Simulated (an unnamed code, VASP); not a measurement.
# One calculation of Ni, two programs

Contents of INCAR:

```
SYSTEM = Ni
ALGO = Normal ; EDIFF = 1E-6
ENCUT = 520 ; GGA = PS
ISIF = 2 ; ISMEAR = -1
ISPIN = 2 ; LASPH = .True.
LCHARG = .True. ; LELF = .True.
LMAXMIX = 4 ; LORBIT = 11
LREAL = .False. ; LVHAR = .True.
LWAVE = .False. ; MAGMOM = 1.5 -1.5
NBANDS = 21 ; NELM = 150
PREC = Accurate ; SIGMA = 0.05
```

Contents of KPOINTS:

```
k-points
0
Gamma
  16 16 9
  0 0 0
```

File POSCAR:

```
Ni
1.0
    2.4480200000     -0.0306002500      0.0000000000
   -1.2505106250      2.1353501250      0.0000000000
    0.0000000000      0.0000000000      4.0728100000
Ni
2
Direct
    0.3333333333      0.6666666667      0.2500000000
    0.6666666667      0.3333333333      0.7500000000
```

Input for the unnamed code:

```yaml
crystal:
  lattice:
    - [2.44802, -0.030600250000000002, 0.0]
    - [-1.250510625, 2.135350125, 0.0]
    - [0.0, 0.0, 4.07281]
  atoms:
    - { symbol: Ni, position: [0.3333333333333333, 0.6666666666666666, 0.25], spin: 1.5 }
    - { symbol: Ni, position: [0.6666666666666666, 0.3333333333333333, 0.75], spin: -1.5 }
basis:
  ecutwfc: 520.0
kpoints:
  mp_grid:
    grid: [16, 16, 9]
hamiltonian:
  xc: pbesol
magnetization:
  spin_polarized: true
scf:
  convergence:
    dr2_threshold: 1.0e-10
  occupations:
    method: fermi_dirac
    width: 0.05
```

Alike in both runs: task single point; functional PBEsol; k mesh 16 × 16 × 9; occupations fermi-dirac, width 0.05 eV; collinear spin.

|  | VASP | unnamed code |
| --- | --- | --- |
| version | VASP 6.6.1 | unnamed code |
| potentials or method | VASP PAW PBE potentials, release 64 (Ni), cutoff 520 eV | plane waves, PAW |
| valence electrons in the cell | 20 | 36 |

```csv
,VASP,unnamed code,unnamed code less VASP
net moment per atom (μB),0.00,0.62,+0.620
size of the moment on the site where the two differ most (μB),0.18,0.65,+0.474
```

The net moments are unlike, so the other rows may belong to different states. VASP's potentials were made for PBE, not for PBEsol. Site moments also hang on the region over which each program counts them. VASP's potentials hold 20 valence electrons a cell and the unnamed code's 36, so a difference there can come from the potentials and not from the codes. The unnamed code's warnings: seeded moment not kept.
